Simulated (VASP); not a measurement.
# Sm3Ta: relaxation of cell and atoms with PBE

Sm3Ta:

```
CELL_PARAMETERS angstrom
5.99833 0.00000 0.00000
0.00000 5.99833 0.00000
0.00000 0.00000 5.99833
ATOMIC_POSITIONS crystal
Sm 0.25000 0.00000 0.50000
Sm 0.75000 0.00000 0.50000
Sm 0.00000 0.50000 0.25000
Sm 0.00000 0.50000 0.75000
Sm 0.50000 0.75000 0.00000
Sm 0.50000 0.25000 0.00000
Ta 0.00000 0.00000 0.00000
Ta 0.50000 0.50000 0.50000
```

The cell was generated, and may not be a known phase.

- Program: VASP 6.6.1
- Task: relaxation of cell and atoms
- Functional: PBE
- Potentials or basis: VASP PAW PBE potentials, release 64 (Sm_3, Ta_pv), 4f in core
- Cutoff: 500 eV
- k mesh: 3 × 3 × 3
- Occupations: gaussian, width 0.2 eV
- Spin: no spin polarisation
- Dipole correction: no
- Further INCAR settings: ALGO = Normal; EDIFF = 1e-07; IBRION = 2; EDIFFG = -0.08; NSW = 36; ISIF = 3

| Item | Value |
| --- | --- |
| Relaxed volume | 28.52 Å³/atom |
| Relaxed cell | a = 6.110 Å, b = 6.110 Å, c = 6.110 Å, α = 90.00°, β = 90.00°, γ = 90.00° |
| Space group after relaxing (to 0.1 Å) | Pm-3n (No. 223) |
| Energy gained by relaxing | 14.1 meV/atom |
| Ionic steps | 3 |
| Pressure after relaxing | 0.0 GPa |
| Band gap on the k mesh | zero (bands 44 and 45 overlap by 0.27 eV) |

Step by step:
```tsv
step	energy change (eV)	largest force (eV/Å)	pressure (GPa)	volume (Å³)
1	0.0000	0.0000	3.01	215.82
2	-0.1022	0.0000	-0.83	232.07
3	-0.1125	0.0000	0.00	228.15
```

Final structure:
```
Sm Ta
1.0
     6.11048    0.00000    0.00000
     0.00000    6.11048    0.00000
     0.00000    0.00000    6.11048
Sm Ta
6 2
Direct
  0.25000 0.00000 0.50000
  0.75000 0.00000 0.50000
  0.00000 0.50000 0.25000
  0.00000 0.50000 0.75000
  0.50000 0.75000 0.00000
  0.50000 0.25000 0.00000
  0.00000 0.00000 0.00000
  0.50000 0.50000 0.50000
```

Levels at points of the mesh, in eV from the Fermi level:
```tsv
k point	band 42	band 43	band 44	band 45	band 46	band 47
(0.00, 0.00, 0.00)	-0.36	-0.36	-0.36	0.16	0.16	0.27
```

Run time: 75 s on 1 thread of Intel(R) Xeon(R) 6975P-C (Granite Rapids), on a shared host, peak memory 0.35 GiB.

Caveat: spin-orbit coupling is left out, which moves the levels of the heavy elements; the 4f electrons are frozen in the core, so they carry no moment and show no levels. Spin polarisation is off, so any magnetic state and its effect on volume and gap are missing.
